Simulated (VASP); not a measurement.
# Pb (P6_3/mmc) in VASP: single point with r2SCAN

Aim: the single point of Pb with r2SCAN.

Everything below comes from runs of VASP 6.6.1. Logs are shortened: lines on timing, memory, paths and dates and some standing lists are left out, and cuts for length are marked.

**1. The cell of the first run**

It takes space group P6_3/mmc (No. 194, hexagonal). Conventional cell: a = 3.497 Å, b = 3.497 Å, c = 5.860 Å, α = 90.00°, β = 90.00°, γ = 120.00°. Within 4.6 Å of Pb (site symmetry -6m2) lie 12 Pb at 3.50 to 3.56 Å.

This isn't the form of Pb at room conditions, which is fcc.

**2. Single point, r2SCAN**

Contents of POSCAR:

```
Pb
1.0
    3.4967184010      0.0000000000      0.0000000000
   -1.7483592005      3.0282469652      0.0000000000
    0.0000000000      0.0000000000      5.8602928891
Pb
2
Direct
    0.3333333333      0.6666666667      0.2500000000
    0.6666666667      0.3333333333      0.7500000000
```

Contents of INCAR.step1:

```
ALGO = Normal
EDIFF = 1E-4
ENCUT = 520
GGA = PE
ISMEAR = 0
LASPH = T
LCHARG = F
LREAL = F
LWAVE = T
NBANDS = 21
NELM = 80
PREC = Accurate
SIGMA = 0.1
```

Contents of INCAR.step2:

```
ALGO = Normal
EDIFF = 1E-7
ENCUT = 520
ISIF = 2
ISMEAR = 0
ISTART = 1
LASPH = T
LCHARG = T
LELF = T
LMIXTAU = T
LREAL = F
LVHAR = T
LWAVE = F
METAGGA = R2SCAN
NBANDS = 21
NELM = 80
PREC = Accurate
SIGMA = 0.1
```

Contents of KPOINTS:

```
k-points
0
Gamma
  12 12 8
```

Potentials or basis: VASP PAW PBE potentials, release 64 (Pb_d).

On the command line:

```bash
$ cat potpaw_PBE.64/Pb_d/POTCAR > POTCAR
$ cp INCAR.step1 INCAR
$ mpirun -np 1 vasp_std > vasp.out
$ cp INCAR.step2 INCAR
$ mpirun -np 1 vasp_std > vasp.out
```

OUTCAR:

```text
EDIFF = 1E-7
   ENCUT = 520
   ISIF = 2
   ISMEAR = 0
   ISTART = 1
   LASPH = T
   LREAL = F
   METAGGA = R2SCAN
   NELM = 80
   PREC = Accurate

 ion  position               nearest neighbor table
   1  0.333  0.667  0.250-   2 3.56   2 3.56   2 3.56   2 3.56   2 3.56   2 3.56
   2  0.667  0.333  0.750-   1 3.56   1 3.56   1 3.56   1 3.56   1 3.56   1 3.56

  LATTYP: Found a hexagonal cell.
 ALAT       =     3.4967184010
 C/A-ratio  =     1.6759407585

  Lattice vectors:

 A1 = (   3.4967184010,   0.0000000000,   0.0000000000)
 A2 = (  -1.7483592005,   3.0282469652,   0.0000000000)
 A3 = (   0.0000000000,   0.0000000000,   5.8602928891)

Analysis of symmetry for initial positions (statically):
=====================================================================
 Subroutine PRICEL returns:
 Original cell was already a primitive cell.

 Routine SETGRP: Setting up the symmetry group for a
 hexagonal supercell.

 Subroutine GETGRP returns: Found 24 space group operations
 (whereof 12 operations were pure point group operations)
 out of a pool of 24 trial point group operations.

The static configuration has the point symmetry D_3d.
 The point group associated with its full space group is D_6h.

Analysis of symmetry for dynamics (positions and initial velocities):
=====================================================================
 Subroutine PRICEL returns:
 Original cell was already a primitive cell.

 Routine SETGRP: Setting up the symmetry group for a
 hexagonal supercell.

 Subroutine GETGRP returns: Found 24 space group operations
 (whereof 12 operations were pure point group operations)
 out of a pool of 24 trial point group operations.

The dynamic configuration has the point symmetry D_3d.
 The point group associated with its full space group is D_6h.

 Subroutine INISYM returns: Found 24 space group operations
 (whereof 12 operations are pure point group operations),
 and found     1 'primitive' translations

----------------------------------------------------------------------------------------

                                     Primitive cell

  volume of cell :      62.0542

  direct lattice vectors                    reciprocal lattice vectors
     3.496718401  0.000000000  0.000000000     0.285982423  0.165112029  0.000000000
    -1.748359200  3.028246965  0.000000000     0.000000000  0.330224058  0.000000000
     0.000000000  0.000000000  5.860292889     0.000000000  0.000000000  0.170639935

  length of vectors
     3.496718401  3.496718401  5.860292889     0.330224058  0.330224058  0.170639935

  position of ions in fractional coordinates (direct lattice)
     0.333333333  0.666666667  0.250000000
     0.666666667  0.333333333  0.750000000

  ion indices of the primitive-cell ions
   primitive index   ion index
                 1           1
                 2           2

----------------------------------------------------------------------------------------

 KPOINTS: k-points

Automatic generation of k-mesh.
 Grid dimensions read from file:
 generate k-points for:   12   12    8

 Generating k-lattice:

  Cartesian coordinates                     Fractional coordinates (reciprocal lattice)
     0.023831869  0.013759336  0.000000000     0.083333333  0.000000000  0.000000000
     0.000000000  0.027518671  0.000000000     0.000000000  0.083333333  0.000000000
     0.000000000  0.000000000  0.021329992     0.000000000  0.000000000  0.125000000

  Length of vectors
     0.027518671  0.027518671  0.021329992

  Shift w.r.t. Gamma in fractional coordinates (k-lattice)
     0.000000000  0.000000000  0.000000000

 Subroutine IBZKPT returns following result:
 ===========================================

 Found     95 irreducible k-points:

 Following reciprocal coordinates:
            Coordinates               Weight
  0.000000  0.000000  0.000000      1.000000
  0.083333 -0.000000  0.000000      6.000000
  0.166667 -0.000000  0.000000      6.000000
  0.250000  0.000000  0.000000      6.000000
  0.333333 -0.000000  0.000000      6.000000
  0.416667 -0.000000  0.000000      6.000000
[... 16 lines left out ...]
  0.250000  0.000000  0.125000     12.000000
  0.333333 -0.000000  0.125000     12.000000
 [... further k-points ...]
   k-points           NKPTS =     95   k-points in BZ     NKDIM =     95   number of bands    NBANDS=     21
   number of dos      NEDOS =    301   number of ions     NIONS =      2
   total plane-waves  NPLWV =  37632
   dimension x,y,z NGX =    28 NGY =   28 NGZ =   48
   dimension x,y,z NGXF=    56 NGYF=   56 NGZF=   96
   ions per type =               2
   NGX,Y,Z   is equivalent  to a cutoff of  13.31, 13.31, 13.62 a.u.
   NGXF,Y,Z  is equivalent  to a cutoff of  26.62, 26.62, 27.23 a.u.
 SYSTEM =  unknown system
   PREC   = accura    normal or accurate (medium, high low for compatibility)
   ISTART =      1    job   : 0-new  1-cont  2-samecut
   ICHARG =      0    charge: 1-file 2-atom 10-const
   ISPIN  =      1    spin polarized calculation?
   LNONCOLLINEAR =      F non collinear calculations
   LSORBIT =      F    spin-orbit coupling
   LASPH  =      T    aspherical Exc in radial PAW
   ENCUT  =  520.0 eV  38.22 Ry    6.18 a.u.   6.50  6.50 10.90*2*pi/ulx,y,z
   NELM   =     80;   NELMIN=  2; NELMDL=  0     # of ELM steps
   EDIFF  = 0.1E-06   stopping-criterion for ELM
   LREAL  =      F    real-space projection
   EDIFFG = 0.1E-05   stopping-criterion for IOM
   NSW    =      0    number of steps for IOM
   IBRION =     -1    ionic relax: 0-MD 1-quasi-New 2-CG
   NFREE  =      0    steps in history (QN), initial steepest desc. (CG)
   ISIF   =      2    stress and relaxation
   ISYM   =      2    0-nonsym 1-usesym 2-fastsym
   POTIM  = 0.5000    time-step for ionic-motion
   TEBEG  =    0.0;   TEEND  =   0.0 temperature during run
   PSTRESS=    0.0 pullay stress
   NELECT =      28.0000    total number of electrons
   NUPDOWN=      -1.0000    fix difference up-down
   EMIN   =  10.00;   EMAX   =-10.00  energy-range for DOS
   EFERMI =   0.00;   METHOD = LEGACY
   ISMEAR =     0;   SIGMA  =   0.10  broadening in eV -4-tet -1-fermi 0-gaus
   EFERMI_NEDOS =   21; number of points for ismear=-14 and -15
   IALGO  =     38    algorithm
   IMIX   =      4    mixing-type and parameters
     AMIX     =   0.40;   BMIX     =  1.00
     AMIX_MAG =   1.60;   BMIX_MAG =  1.00
  volume/ion in A,a.u.               =      31.03       209.38
  Fermi-wavevector in a.u.,A,eV,Ry     =   1.255655  2.372844 21.451899  1.576670
  Thomas-Fermi vector in A             =   2.389401
   LORBIT       =      0    0 simple, 1 ext, 2 COOP (PROOUT), +10 PAW based schemes
   METAGGA = R2SCAN    functional components
   LHFCALC =     F    Hartree Fock is set to
   AEXX    =    0.0000 exact exchange contribution
   IVDW    =     0    specifies the selected vdW correction
   LEPSILON=     F    determine dielectric tensor
   LRPA    =     F    only Hartree local field effects (RPA)
 non-spin polarized calculation
 Gauss-broadening in eV      SIGMA  =   0.10
  energy-cutoff  :      520.00
  volume of cell :       62.05
 maximum number of plane-waves:      1702
 NGX is ok and might be reduce to    28
   NGX = 13   NGY = 13   NGZ = 21

 number of electron      27.9999996 magnetization

 Free energy of the ion-electron system (eV)
  ---------------------------------------------------
  ext. energy  EPLUGINS =         0.00000000
  ---------------------------------------------------
  free energy    TOTEN  =      -112.52916474 eV

  energy without entropy =     -112.52244504  energy(sigma->0) =     -112.52580489

 E-fermi :   6.9344     XC(G=0): -10.8012

 val. band max:        6.8982725319   @ k =   0.4167   0.1667   0.0000
 cond. band min:       6.9528645292   @ k =   0.5000   0.0000   0.1250
 fundamental gap:      0.0545919973
 Fermi energy:         6.9343852653

 k-point     1 :       0.0000    0.0000    0.0000
  band No.  band energies     occupation
      1     -10.7773      2.00000
      2     -10.7631      2.00000
      3     -10.7288      2.00000
      4     -10.7288      2.00000
      5     -10.7105      2.00000
      6     -10.7105      2.00000
[... 13 lines left out ...]
     20      16.8947      0.00000
     21      18.8668      0.00000

 k-point     2 :       0.0833   -0.0000    0.0000
  band No.  band energies     occupation
      1     -10.7741      2.00000
      2     -10.7595      2.00000
      3     -10.7220      2.00000
      4     -10.7114      2.00000
      5     -10.7073      2.00000
      6     -10.6935      2.00000
[... 13 lines left out ...]
     20      17.3848      0.00000
     21      18.4528      0.00000

 k-point     3 :       0.1667   -0.0000    0.0000
  band No.  band energies     occupation
      1     -10.7960      2.00000
      2     -10.7316      2.00000
      3     -10.7215      2.00000
      4     -10.6716      2.00000
      5     -10.6694      2.00000
      6     -10.6632      2.00000
[... 13 lines left out ...]
     20      17.2681      0.00000
     21      18.2078      0.00000

 k-point     4 :       0.2500    0.0000    0.0000
  band No.  band energies     occupation
      1     -10.8300      2.00000
      2     -10.7389      2.00000
      3     -10.7081      2.00000
      4     -10.6853      2.00000
      5     -10.6798      2.00000
      6     -10.6066      2.00000
[... 13 lines left out ...]
     20      16.6557      0.00000
     21      17.9962      0.00000

 k-point     5 :       0.3333   -0.0000    0.0000
  band No.  band energies     occupation
      1     -10.8631      2.00000
      2     -10.7562      2.00000
      3     -10.7475      2.00000
      4     -10.6982      2.00000
      5     -10.6432      2.00000
      6     -10.6025      2.00000
[... 13 lines left out ...]
     20      16.2630      0.00000
     21      17.7026      0.00000

 k-point     6 :       0.4167   -0.0000    0.0000
  band No.  band energies     occupation
      1     -10.8868      2.00000
      2     -10.7778      2.00000
      3     -10.7700      2.00000
      4     -10.7112      2.00000
      5     -10.6241      2.00000
      6     -10.6130      2.00000
[... 13 lines left out ...]
     20      15.9658      0.00000
     21      17.5164      0.00000

 k-point     7 :       0.5000    0.0000    0.0000
  band No.  band energies     occupation
      1     -10.8954      2.00000
      2     -10.7892      2.00000
      3     -10.7753      2.00000
      4     -10.7158      2.00000
      5     -10.6317      2.00000
      6     -10.6021      2.00000
[... 13 lines left out ...]
     20      15.8582      0.00000
     21      17.4541      0.00000
[... 291 lines left out ...]
      1     -10.7760      2.00000
      2     -10.7627      2.00000
      3     -10.7325      2.00000
      4     -10.7325      2.00000
      5     -10.7133      2.00000
      6     -10.7133      2.00000
[... 13 lines left out ...]
     20      16.9380      0.00000
     21      18.8933      0.00000

 k-point    21 :       0.0833   -0.0000    0.1250
  band No.  band energies     occupation
      1     -10.7731      2.00000
      2     -10.7583      2.00000
      3     -10.7282      2.00000
      4     -10.7160      2.00000
      5     -10.7104      2.00000
      6     -10.6963      2.00000
[... 13 lines left out ...]
     20      17.3412      0.00000
     21      18.5167      0.00000

 k-point    22 :       0.1667   -0.0000    0.1250
  band No.  band energies     occupation
      1     -10.7942      2.00000
      2     -10.7332      2.00000
      3     -10.7292      2.00000
      4     -10.6864      2.00000
      5     -10.6773      2.00000
      6     -10.6495      2.00000
[... 13 lines left out ...]
     20      17.2125      0.00000
     21      17.5591      0.00000

 k-point    23 :       0.2500    0.0000    0.1250
  band No.  band energies     occupation
      1     -10.8273      2.00000
      2     -10.7432      2.00000
      3     -10.7267      2.00000
      4     -10.6757      2.00000
      5     -10.6660      2.00000
      6     -10.6160      2.00000
[... 13 lines left out ...]
     20      16.1434      0.00000
     21      17.1936      0.00000

 k-point    24 :       0.3333   -0.0000    0.1250
  band No.  band energies     occupation
      1     -10.8595      2.00000
      2     -10.7600      2.00000
      3     -10.7572      2.00000
      4     -10.6911      2.00000
      5     -10.6356      2.00000
      6     -10.6154      2.00000
[... 13 lines left out ...]
     20      15.7003      0.00000
     21      17.3530      0.00000

 [... further k-points ...]

------------------------ aborting loop because EDIFF is reached ----------------------------------------

  FORCE on cell =-STRESS in cart. coord.  units (eV):
  Direction    XX          YY          ZZ          XY          YZ          ZX
  --------------------------------------------------------------------------------------
  -------------------------------------------------------------------------------------
  Total       -0.0052931     -0.0052931      0.0004408      0.0000000      0.0000000     -0.0000000
  in kB       -0.1366621     -0.1366621      0.0113821      0.0000000      0.0000000     -0.0000000
  external PRESSURE =      -0.0873141 kB  Pullay stress =       0.0000000 kB

 VOLUME and BASIS-vectors are now :
 -----------------------------------------------------------------------------
  energy-cutoff  :      520.00
  volume of cell :       62.05
      direct lattice vectors                 reciprocal lattice vectors
     3.496718401  0.000000000  0.000000000     0.285982423  0.165112029  0.000000000
    -1.748359200  3.028246965  0.000000000     0.000000000  0.330224058  0.000000000
     0.000000000  0.000000000  5.860292889     0.000000000  0.000000000  0.170639935

 POSITION                                       TOTAL-FORCE (eV/Angst)
 -----------------------------------------------------------------------------------
     -0.00000      2.01883      1.46507         0.000000     -0.000000      0.000000
      1.74836      1.00942      4.39522        -0.000000      0.000000      0.000000
 -----------------------------------------------------------------------------------
    total drift:                               -0.000000      0.000000      0.000000

  FREE ENERGIE OF THE ION-ELECTRON SYSTEM (eV)
  ---------------------------------------------------
  free  energy   TOTEN  =      -112.5291647418 eV

  energy  without entropy=     -112.5224450392  energy(sigma->0) =     -112.52580489
```

Wall time 9.3 min (1 thread of Intel Xeon Platinum 8259CL at 2.50GHz (Skylake/Cascade Lake), shared host); peak memory 0.26 GiB.

What came out:

- Free energy: -112.5292 eV
- Pressure: 0.0 GPa
- Band gap on the k mesh: zero (bands 14 and 15 overlap by 8.01 eV)

Levels at points of the mesh, in eV from the Fermi level:
| k point | band 10 | band 11 | band 12 | band 13 | band 14 | band 15 | band 16 | band 17 | band 18 | band 19 |
| --- | --- | --- | --- | --- | --- | --- | --- | --- | --- | --- |
| (0.00, 0.00, 0.00) | -17.42 | -12.11 | -8.66 | -4.27 | 5.99 | 5.99 | 7.20 | 7.71 | 7.71 | 9.54 |
| (0.50, 0.00, 0.00) | -17.38 | -8.52 | -7.33 | -3.07 | -1.71 | -0.46 | 1.89 | 2.34 | 5.69 | 6.75 |
| (0.00, 0.00, 0.50) | -17.48 | -10.94 | -10.94 | 0.52 | 0.52 | 6.81 | 6.81 | 6.81 | 6.81 | 10.09 |
| (0.50, 0.00, 0.50) | -17.39 | -7.77 | -7.77 | -3.72 | -3.72 | 3.44 | 3.44 | 3.65 | 3.65 | 7.41 |

Caveat: the PAW data sets were made with another functional, which shifts forces and pressure a little; spin-orbit coupling is left out, which moves the levels of the heavy elements.

The gap in the log of VASP goes by the Fermi energy; the results here count the filled bands.